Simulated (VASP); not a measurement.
# K (a cell with a defect) in VASP: further runs

K (a cell with a defect) is run at these levels: PBEsol; tasks: single point.

Everything below comes from runs of VASP 6.6.1. Logs are shortened: lines on timing, memory, paths and dates and some standing lists are left out, and cuts for length are marked.

### 1 The cell of the first run

The cell holds a defect, 23 atoms: a = 12.826 Å, b = 12.826 Å, c = 12.826 Å, α = 80.41°, β = 70.53°, γ = 60.00°.

### 2 Single point, PBEsol

Input file INCAR:

```
PREC = Accurate ; ENCUT = 400
EDIFF = 1E-6 ; ISMEAR = 1
SIGMA = 0.1 ; LREAL = F
LASPH = T ; NELM = 120
ALGO = Normal ; ISIF = 2
LWAVE = F ; LCHARG = T
GGA = PS ; LELF = T
LVHAR = T ; NBANDS = 120
GGA_COMPAT = F
```

Input file KPOINTS:

```
regular mesh
0
Gamma
  2 2 2
```

Input file POSCAR:

```
K
1.0
   -5.2360000000      5.2360000000    -10.4720000000
    5.2360000000     10.4720000000     -5.2360000000
    5.2360000000     -5.2360000000    -10.4720000000
K
23
Direct
    0.7126998871      0.3003605643      0.8687776857
    0.3964777481      0.0000000000      0.8620359428
    0.8721269013      0.0000000000      0.4155891156
    0.8341998316      0.3574659621      0.5036231054
    0.7873001129      0.6996394357      0.6312223143
    0.4887771036      0.0000000000      0.4786166112
    0.4869395486      0.3003605643      0.6312223143
    0.4190075119      0.6619849762      0.7500000000
    0.1035222519      0.0000000000      0.6379640572
    0.0809924881      0.3380150238      0.7500000000
    0.0130604514      0.6996394357      0.8687776857
    0.9542418493      0.3399711365      0.1319560205
    0.9063643188      0.6872713624      0.2500000000
    0.6278730987      0.0000000000      0.0844108844
    0.5936356812      0.3127286376      0.2500000000
    0.5457581507      0.6600288635      0.3680439795
    0.2500000000      0.0000000000      0.2500000000
    0.2057870142      0.3399711365      0.3680439795
    0.1916657937      0.6425340379      0.5036231054
    0.6658001684      0.6425340379     -0.0036231054
    0.3083342063      0.3574659621     -0.0036231054
    0.2942129858      0.6600288635      0.1319560205
    0.0112228964      0.0000000000      0.0213833888
```

Potentials or basis: VASP PAW PBE potentials, release 64 (K_sv).

Launch:

```bash
$ cat potpaw_PBE.64/K_sv/POTCAR > POTCAR
$ mpirun -np 1 vasp_std > vasp.out
```

OUTCAR:

```text
PREC = Accurate
   ENCUT = 400
   EDIFF = 1E-6
   ISMEAR = 1
   LREAL = F
   LASPH = T
   NELM = 120
   ISIF = 2
   GGA = PS

 ion  position               nearest neighbor table
   1  0.713  0.300  0.869-
   2  0.396  0.000  0.862-
   3  0.872  0.000  0.416-
   4  0.834  0.357  0.504-
   5  0.787  0.700  0.631-
   6  0.489  0.000  0.479-
[... 15 lines left out ...]
  22  0.294  0.660  0.132-
  23  0.011  0.000  0.021-

  LATTYP: Found a base centered monoclinic cell.
 ALAT       =    12.8255282932
 B/A-ratio  =     1.7320508076
 C/A-ratio  =     1.0000000000
 COS(beta)  =    -0.3333333333

  Lattice vectors:

 A1 = (  10.4720000000,   5.2360000000,   5.2360000000)
 A2 = (  -5.2360000000, -10.4720000000,   5.2360000000)
 A3 = (   5.2360000000,  -5.2360000000, -10.4720000000)

Analysis of symmetry for initial positions (statically):
=====================================================================
 Subroutine PRICEL returns:
 Original cell was already a primitive cell.

 Routine SETGRP: Setting up the symmetry group for a
 base centered monoclinic supercell.

 Subroutine GETGRP returns: Found  4 space group operations
 (whereof  2 operations were pure point group operations)
 out of a pool of  4 trial point group operations.

The static configuration has the point symmetry C_1h.
 The point group associated with its full space group is C_2h.

Analysis of symmetry for dynamics (positions and initial velocities):
=====================================================================
 Subroutine PRICEL returns:
 Original cell was already a primitive cell.

 Routine SETGRP: Setting up the symmetry group for a
 base centered monoclinic supercell.

 Subroutine GETGRP returns: Found  4 space group operations
 (whereof  2 operations were pure point group operations)
 out of a pool of  4 trial point group operations.

The dynamic configuration has the point symmetry C_1h.
 The point group associated with its full space group is C_2h.

 Subroutine INISYM returns: Found  4 space group operations
 (whereof  2 operations are pure point group operations),
 and found     1 'primitive' translations

----------------------------------------------------------------------------------------

                                     Primitive cell

  volume of cell :    1722.5830

  direct lattice vectors                    reciprocal lattice vectors
    -5.236000000  5.236000000-10.472000000    -0.079577285  0.015915457 -0.047746371
     5.236000000 10.472000000 -5.236000000     0.063661828  0.063661828  0.000000000
     5.236000000 -5.236000000-10.472000000     0.047746371 -0.047746371 -0.047746371

  length of vectors
    12.825528293 12.825528293 12.825528293     0.094157114  0.090031421  0.082699141

  position of ions in fractional coordinates (direct lattice)
     0.712699887  0.300360564  0.868777686
     0.396477748  0.000000000  0.862035943
     0.872126901  0.000000000  0.415589116
     0.834199832  0.357465962  0.503623105
     0.787300113  0.699639436  0.631222314
     0.488777104  0.000000000  0.478616611
[... 15 lines left out ...]
     0.294212986  0.660028864  0.131956020
     0.011222896  0.000000000  0.021383389

  ion indices of the primitive-cell ions
   primitive index   ion index
                 1           1
                 2           2
                 3           3
                 4           4
                 5           5
                 6           6
[... 15 lines left out ...]
                22          22
                23          23

----------------------------------------------------------------------------------------

 KPOINTS: regular mesh

Automatic generation of k-mesh.
 Grid dimensions read from file:
 generate k-points for:    2    2    2

 Generating k-lattice:

  Cartesian coordinates                     Fractional coordinates (reciprocal lattice)
    -0.039788643  0.007957729 -0.023873186     0.500000000 -0.000000000  0.000000000
     0.031830914  0.031830914  0.000000000     0.000000000  0.500000000  0.000000000
     0.023873186 -0.023873186 -0.023873186     0.000000000  0.000000000  0.500000000

  Length of vectors
     0.047078557  0.045015711  0.041349570

  Shift w.r.t. Gamma in fractional coordinates (k-lattice)
     0.000000000  0.000000000  0.000000000

 Subroutine IBZKPT returns following result:
 ===========================================

 Found      6 irreducible k-points:

 Following reciprocal coordinates:
            Coordinates               Weight
  0.000000  0.000000  0.000000      1.000000
  0.500000  0.000000  0.000000      2.000000
  0.000000  0.500000  0.000000      1.000000
  0.000000  0.000000  0.500000      1.000000
  0.500000 -0.000000  0.500000      2.000000
  0.000000  0.500000  0.500000      1.000000
   k-points           NKPTS =      6   k-points in BZ     NKDIM =      6   number of bands    NBANDS=    120
   number of dos      NEDOS =    301   number of ions     NIONS =     23
   total plane-waves  NPLWV = 592704
   dimension x,y,z NGX =    84 NGY =   84 NGZ =   84
   dimension x,y,z NGXF=   168 NGYF=  168 NGZF=  168
   ions per type =              23
   NGX,Y,Z   is equivalent  to a cutoff of  10.89, 10.89, 10.89 a.u.
   NGXF,Y,Z  is equivalent  to a cutoff of  21.78, 21.78, 21.78 a.u.
 SYSTEM =  unknown system
   PREC   = accura    normal or accurate (medium, high low for compatibility)
   ISTART =      0    job   : 0-new  1-cont  2-samecut
   ICHARG =      2    charge: 1-file 2-atom 10-const
   ISPIN  =      1    spin polarized calculation?
   LNONCOLLINEAR =      F non collinear calculations
   LSORBIT =      F    spin-orbit coupling
   LASPH  =      T    aspherical Exc in radial PAW
   ENCUT  =  400.0 eV  29.40 Ry    5.42 a.u.  20.92 20.92 20.92*2*pi/ulx,y,z
   NELM   =    120;   NELMIN=  2; NELMDL= -5     # of ELM steps
   EDIFF  = 0.1E-05   stopping-criterion for ELM
   LREAL  =      F    real-space projection
   EDIFFG = 0.1E-04   stopping-criterion for IOM
   NSW    =      0    number of steps for IOM
   IBRION =     -1    ionic relax: 0-MD 1-quasi-New 2-CG
   NFREE  =      0    steps in history (QN), initial steepest desc. (CG)
   ISIF   =      2    stress and relaxation
   ISYM   =      2    0-nonsym 1-usesym 2-fastsym
   POTIM  = 0.5000    time-step for ionic-motion
   TEBEG  =    0.0;   TEEND  =   0.0 temperature during run
   PSTRESS=    0.0 pullay stress
   NELECT =     207.0000    total number of electrons
   NUPDOWN=      -1.0000    fix difference up-down
   EMIN   =  10.00;   EMAX   =-10.00  energy-range for DOS
   EFERMI =   0.00;   METHOD = LEGACY
   ISMEAR =     1;   SIGMA  =   0.10  broadening in eV -4-tet -1-fermi 0-gaus
   EFERMI_NEDOS =   21; number of points for ismear=-14 and -15
   IALGO  =     38    algorithm
   IMIX   =      4    mixing-type and parameters
     AMIX     =   0.40;   BMIX     =  1.00
     AMIX_MAG =   1.60;   BMIX_MAG =  1.00
  volume/ion in A,a.u.               =      74.89       505.42
  Fermi-wavevector in a.u.,A,eV,Ry     =   0.807864  1.526641  8.879763  0.652644
  Thomas-Fermi vector in A             =   1.916563
   LORBIT       =      0    0 simple, 1 ext, 2 COOP (PROOUT), +10 PAW based schemes
   GGA     = PS    functional components
   LHFCALC =     F    Hartree Fock is set to
   AEXX    =    0.0000 exact exchange contribution
   IVDW    =     0    specifies the selected vdW correction
   LEPSILON=     F    determine dielectric tensor
   LRPA    =     F    only Hartree local field effects (RPA)
 non-spin polarized calculation
 Methfessel and Paxton  Order N= 1 SIGMA  =   0.10
  energy-cutoff  :      400.00
  volume of cell :     1722.58
 maximum number of plane-waves:     31300
 NGX is ok and might be reduce to    84

 number of electron     207.0000008 magnetization

 Free energy of the ion-electron system (eV)
  ---------------------------------------------------
  ext. energy  EPLUGINS =         0.00000000
  ---------------------------------------------------
  free energy    TOTEN  =       -25.58048451 eV

  energy without entropy =      -25.55541153  energy(sigma->0) =      -25.57212685

 E-fermi :  -0.0875     XC(G=0):  -5.6446

 val. band max:       -0.0886933573   @ k =   0.0000   0.5000   0.5000
 cond. band min:      -0.0845332753   @ k =   0.0000   0.5000   0.5000
 fundamental gap:      0.0041600820
 Fermi energy:        -0.0874588300

 k-point     1 :       0.0000    0.0000    0.0000
  band No.  band energies     occupation
      1     -32.2402      2.00000
      2     -32.2402      2.00000
      3     -32.2280      2.00000
      4     -32.2279      2.00000
      5     -32.2244      2.00000
      6     -32.2238      2.00000
[... 107 lines left out ...]
    114       1.0997     -0.00000
    115       1.1020     -0.00000

 k-point     2 :       0.5000    0.0000    0.0000
  band No.  band energies     occupation
      1     -32.2402      2.00000
      2     -32.2402      2.00000
      3     -32.2280      2.00000
      4     -32.2279      2.00000
      5     -32.2242      2.00000
      6     -32.2241      2.00000
[... 107 lines left out ...]
    114       0.6498     -0.00000
    115       0.6596     -0.00000

 k-point     3 :       0.0000    0.5000    0.0000
  band No.  band energies     occupation
      1     -32.2402      2.00000
      2     -32.2402      2.00000
      3     -32.2280      2.00000
      4     -32.2279      2.00000
      5     -32.2243      2.00000
      6     -32.2239      2.00000
[... 107 lines left out ...]
    114       0.5383     -0.00000
    115       1.0682     -0.00000

 k-point     4 :       0.0000    0.0000    0.5000
  band No.  band energies     occupation
      1     -32.2402      2.00000
      2     -32.2402      2.00000
      3     -32.2280      2.00000
      4     -32.2279      2.00000
      5     -32.2243      2.00000
      6     -32.2238      2.00000
[... 107 lines left out ...]
    114       1.0345     -0.00000
    115       1.0427     -0.00000

 k-point     5 :       0.5000   -0.0000    0.5000
  band No.  band energies     occupation
      1     -32.2402      2.00000
      2     -32.2402      2.00000
      3     -32.2280      2.00000
      4     -32.2279      2.00000
      5     -32.2242      2.00000
      6     -32.2241      2.00000
[... 107 lines left out ...]
    114       0.7528     -0.00000
    115       0.7616     -0.00000

 k-point     6 :       0.0000    0.5000    0.5000
  band No.  band energies     occupation
      1     -32.2402      2.00000
      2     -32.2402      2.00000
      3     -32.2280      2.00000
      4     -32.2279      2.00000
      5     -32.2242      2.00000
      6     -32.2239      2.00000
[... 107 lines left out ...]
    114       0.5080     -0.00000
    115       0.5601     -0.00000
 [bands above 115 left out]

------------------------ aborting loop because EDIFF is reached ----------------------------------------

  FORCE on cell =-STRESS in cart. coord.  units (eV):
  Direction    XX          YY          ZZ          XY          YZ          ZX
  --------------------------------------------------------------------------------------
  -------------------------------------------------------------------------------------
  Total       -1.4494052     -1.4494052     -1.0663401     -0.9191118     -0.3745451      0.3745455
  in kB       -1.3480941     -1.3480941     -0.9918047     -0.8548674     -0.3483650      0.3483654
  external PRESSURE =      -1.2293310 kB  Pullay stress =       0.0000000 kB

 VOLUME and BASIS-vectors are now :
 -----------------------------------------------------------------------------
  energy-cutoff  :      400.00
  volume of cell :     1722.58
      direct lattice vectors                 reciprocal lattice vectors
    -5.236000000  5.236000000-10.472000000    -0.079577285  0.015915457 -0.047746371
     5.236000000 10.472000000 -5.236000000     0.063661828  0.063661828  0.000000000
     5.236000000 -5.236000000-10.472000000     0.047746371 -0.047746371 -0.047746371

 POSITION                                       TOTAL-FORCE (eV/Angst)
 -----------------------------------------------------------------------------------
      2.38991      2.32815    -18.13392         0.000395     -0.000931     -0.000889
      2.43766     -2.43766    -13.17916         0.002273     -0.002273      0.004172
     -2.39043      2.39043    -13.48496         0.000192     -0.000192      0.001744
      0.14079      5.47428    -15.88137         0.003180     -0.002889     -0.002164
      2.84609      8.14385    -18.51808        -0.000395      0.000931      0.000889
     -0.05320      0.05320    -10.13055        -0.003325      0.003325     -0.002885
[... 15 lines left out ...]
      2.60633      7.76140     -7.91875         0.000113      0.000891      0.001293
      0.05320     -0.05320     -0.34145         0.003325     -0.003325      0.002885
 -----------------------------------------------------------------------------------
    total drift:                               -0.000000      0.000000      0.000000

  FREE ENERGIE OF THE ION-ELECTRON SYSTEM (eV)
  ---------------------------------------------------
  free  energy   TOTEN  =       -25.5804845145 eV

  energy  without entropy=      -25.5554115256  energy(sigma->0) =      -25.57212685
```

It took 27 min on 1 thread of AMD EPYC 7R43 (Zen 3), shared host; peak memory 1.2 GiB.

Results:

```yaml
Free_energy: -25.5805 eV
Pressure: -0.1 GPa
Largest_force: 0.006 eV/Å
Band_gap_on_the_k_mesh: zero (an odd number of electrons rules out a gap without spin polarisation)
```

Forces in eV/Å, atoms in the order of the input:
```
K    0.000 -0.001 -0.001
K    0.002 -0.002  0.004
K    0.000  0.000  0.002
K    0.003 -0.003 -0.002
K    0.000  0.001  0.001
K   -0.003  0.003 -0.003
K   -0.001  0.000  0.001
K   -0.003 -0.003  0.000
K   -0.002  0.002 -0.004
K    0.003  0.003  0.000
K    0.001  0.000 -0.001
K   -0.001  0.000  0.001
K    0.004  0.004  0.000
K    0.000  0.000 -0.002
K   -0.004 -0.004  0.000
K    0.001  0.000 -0.001
K    0.000  0.000  0.000
K    0.000 -0.001 -0.001
K    0.003 -0.003 -0.002
K   -0.003  0.003  0.002
K   -0.003  0.003  0.002
K    0.000  0.001  0.001
K    0.003 -0.003  0.003
```

Stress tensor (GPa, compression positive):
```
-0.13 -0.09  0.03
-0.09 -0.13 -0.03
 0.03 -0.03 -0.10
```

Levels at points of the mesh, in eV from the Fermi level:
```
           k point  band 100  band 101  band 102  band 103  band 104  band 105  band 106  band 107
(0.00, 0.00, 0.00)     -0.81     -0.74     -0.51     -0.48     -0.46     -0.38      0.05      0.06
(0.50, 0.00, 0.00)     -0.51     -0.46     -0.40     -0.03      0.01      0.12      0.14      0.17
(0.00, 0.50, 0.00)     -0.80     -0.78     -0.69      0.05      0.05      0.07      0.10      0.36
(0.00, 0.00, 0.50)     -0.70     -0.67     -0.58     -0.26     -0.24     -0.21     -0.16      0.14
(0.50, 0.00, 0.50)     -0.75     -0.05     -0.04     -0.04     -0.02      0.07      0.08      0.36
(0.00, 0.50, 0.50)     -0.50     -0.04      0.00      0.00      0.01      0.12      0.14      0.38
```

Caveat: the PAW data sets were made with another functional, which shifts forces and pressure a little.

(Continued in part 2 of 2.)
